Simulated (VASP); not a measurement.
Al3InAs3P: single point with PBEsol

The system is Al3InAs3P.

```
In As Al P
1.0
     2.83705   -2.83705    0.00000
     0.00000    0.00000    5.67410
    -5.76331   -5.76331    0.00000
In As Al P
1 3 3 1
Cartesian
  0.0000 0.0000 0.0000
  -4.3448 -4.3448 1.4185
  -1.5077 -1.5077 1.4185
  -1.5077 -4.3448 4.2556
  -2.9263 -2.9263 0.0000
  -2.9263 -5.7633 2.8370
  -0.0892 -2.9263 2.8370
  1.4185 -1.4185 4.2556
```

- Program: VASP 6.6.1
- Task: single point
- Functional: PBEsol
- Potentials or basis: VASP PAW PBE potentials, release 64 (In_d, As, Al, P)
- Cutoff: 400 eV
- k mesh: 6 × 4 × 3
- Occupations: fermi-dirac, width 0.05 eV
- Spin: no spin polarisation

- Pressure: 1.5 GPa
- Largest force: 1.784 eV/Å
- Band gap on the k mesh: 1.32 eV

Forces in eV/Å, atoms in the order of the input:
```
In  -0.508 -0.508 -0.482
As   0.842  0.842  0.944
As  -0.300 -0.300  0.411
As   0.033  0.033  0.078
Al   0.020  0.020  0.035
Al  -0.370 -0.370  0.324
Al   0.569  0.569  0.428
P   -0.286 -0.286 -1.737
```

Stress tensor (GPa, compression positive):
```
 1.37 -0.94  0.42
-0.94  1.37  0.42
 0.42  0.42  1.63
```

Levels at points of the mesh, in eV from the valence-band top:
```tsv
k point	band 19	band 20	band 21	band 22	band 23	band 24
(0.00, 0.00, 0.00)	-0.05	-0.01	0.00	1.32	1.59	2.12
(0.50, 0.00, 0.00)	-2.22	-1.10	-0.96	1.37	1.37	2.12
(0.00, 0.50, 0.00)	-0.86	-0.83	-0.78	1.90	1.94	2.34
(0.50, 0.50, 0.00)	-0.96	-0.89	-0.80	1.78	1.85	4.17
```

It took 2.3 min on 1 thread of Intel Xeon 8481C, with other jobs on the host, peak memory 0.3 GiB.

Caveat: the PAW data sets were made with another functional, which shifts forces and pressure a little; spin-orbit coupling is left out, which moves the levels of the heavy elements. A k mesh can miss the band edges.
